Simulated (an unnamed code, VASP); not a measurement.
Two plane-wave programs on BN

```
B N
1.0
     2.54397    0.00000    0.00000
    -1.27198    2.20314    0.00000
     0.00000    0.00000    4.20774
B N
2 2
Direct
  0.62282 0.30124 0.99980
  0.33333 0.66667 0.49980
  0.66667 0.33333 0.62520
  0.33333 0.66667 0.12520
```

Alike in both runs: task single point; functional r2SCAN; k mesh 12 × 12 × 6; occupations gaussian, width 0.05 eV; no spin polarisation.

|  | VASP | unnamed code |
| --- | --- | --- |
| version | VASP 6.6.1 | unnamed code |
| potentials or method | VASP PAW PBE potentials, release 64 (B, N) | scalar-relativistic, plane waves, PAW |
| plane-wave cutoff (eV) | 520 | 500 |
| valence electrons in the cell | 16 | 16 |

```csv
,VASP,unnamed code,unnamed code less VASP
gap on the k mesh at the Fermi level (eV),5.21,5.24,+0.031
least direct gap on the mesh (eV),8.05,8.07,+0.022
pressure (GPa),2.5,1.4,-1.09
"traceless stress, the component that is largest in VASP (GPa)",1.35,1.25,-0.093
rms of the force components (eV/Å),0.852,0.850,-0.0021
```

VASP's potentials were made for PBE, not for r2SCAN. Atom by atom the forces differ by 0.003 eV/Å (rms over components).

Cost of the runs:

- unnamed code: 25 s of wall time on 1 thread of an Arm Neoverse V2, started by `dft run input.yaml --threads 1 --pin off --max-ram 2560MiB --backend cpu --events-out ev --progress --plain --runs-dir out`.

Each time is that of a single run on a shared host, so it is rough. A run may also have computed things that aren't shown. The unnamed code was a development build.
